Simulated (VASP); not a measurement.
Set up this calculation in VASP 6.6.1, as the native input.

| Quantity | Value |
| --- | --- |
| Task | relaxation of shape and atoms at fixed volume |
| Functional | PBE |
| Potentials or basis | VASP PAW PBE potentials, release 64 (Ge_d) |
| Cutoff | 500 eV |
| k mesh | 17 × 17 × 15 |
| Occupations | fermi-dirac, width 0.1 eV |
| Spin | no spin polarisation |
| Dipole correction | no |
| Further INCAR settings | ALGO = Normal; EDIFF = 1e-07; IBRION = 2; EDIFFG = -0.005; NSW = 50; ISIF = 4 |

The structure of Ge lies in POSCAR:

```
Ge
1.0
    2.7599846309      0.0000000000      0.0000000000
   -1.3799923154      2.3902168044      0.0000000000
    0.0000000000      0.0000000000      2.5865281028
Ge
1
Direct
    0.0000000000      0.0000000000      0.0000000000
```

This isn't the form of Ge at room conditions, which is diamond.

The input as run:

INCAR

```
SYSTEM = Ge
PREC     = Accurate       ! precision mode
ENCUT    = 500            ! plane-wave cutoff, eV
EDIFF    = 1E-7           ! SCF threshold, eV
ISMEAR   = -1             ! smearing method
SIGMA    = 0.1            ! smearing width, eV
LREAL    = .FALSE.        ! projectors in reciprocal space
LASPH    = .TRUE.         ! aspherical terms in the spheres
NELM     = 120            ! most SCF steps
ALGO     = Normal         ! electronic algorithm
ISIF     = 4              ! what is computed and relaxed
LWAVE    = .FALSE.        ! write WAVECAR
LCHARG   = .FALSE.        ! write CHGCAR
GGA      = PE             ! functional
IBRION   = 2              ! ionic algorithm
NSW      = 50             ! ionic steps
EDIFFG   = -0.005         ! ionic threshold
GGA_COMPAT= .FALSE.      
NELMIN   = 4
```

KPOINTS

```
Automatic mesh
0
G
  17 17 15
  0 0 0
```

Potentials or basis: VASP PAW PBE potentials, release 64 (Ge_d).

Launch:

```bash
$ cat potpaw_PBE.64/Ge_d/POTCAR > POTCAR
$ mpirun -np 1 vasp_std > vasp.out
```

Results of the run:

* Energy gained by relaxing: 0.0 meV/atom
* Ionic steps: 3
* Pressure after relaxing: 11.3 GPa
* Band gap on the k mesh: zero (bands 7 and 8 overlap by 10.61 eV)

It took 45 s on 1 thread of Intel(R) Xeon(R) Processor (Emerald Rapids), with other jobs on the host, peak memory 0.16 GiB.
